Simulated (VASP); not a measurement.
## LiGe2Ru2: single point with PBE

LiGe2Ru2:

```
Ge Ru Li
1.0
     0.00000    3.97417    0.00000
     3.97417    0.00000    0.00000
     1.98709    1.98709   -4.61573
Ge Ru Li
2 2 1
Cartesian
  1.9871 1.9871 -1.1539
  3.9742 3.9742 -3.4618
  1.9871 3.9742 -2.3079
  3.9742 1.9871 -2.3079
  0.0000 0.0000 0.0000
```

```
Program                : VASP 6.6.1
Task                   : single point
Functional             : PBE
Potentials or basis    : VASP PAW PBE potentials, release 64 (Ge_d, Ru_pv, Li_sv)
Cutoff                 : 750 eV
k mesh                 : 9 × 9 × 9
Occupations            : methfessel-paxton, width 0.225 eV
Spin                   : no spin polarisation
Dipole correction      : no
Further INCAR settings : ALGO = Normal; EDIFF = 1e-06; NBANDS = 38
```

* Pressure: 32.3 GPa
* Largest force: 1.758 eV/Å
* Band gap on the k mesh: zero (an odd number of electrons rules out a gap without spin polarisation)

Forces on the atoms (eV/Å):
```
Ge   0.000  0.000  1.758
Ge   0.000  0.000 -1.758
Ru   0.000  0.000  0.000
Ru   0.000  0.000  0.000
Li   0.000  0.000  0.000
```

Stress tensor (GPa, compression positive):
```
31.87  0.00  0.00
 0.00 31.87  0.00
 0.00  0.00 33.20
```

Levels at points of the mesh, in eV from the Fermi level:
```csv
k point,band 28,band 29,band 30,band 31,band 32,band 33
"(0.00, 0.00, 0.00)",0.29,0.52,1.97,1.97,2.15,4.36
```

Run time: 7.3 min on 1 thread of Intel Xeon 8259CL, on a shared host, peak memory 0.46 GiB.

Caveat: the cell stands under pressure; forces of over 1 eV/Å act on the atoms, so gaps and moduli don't describe the material at rest.
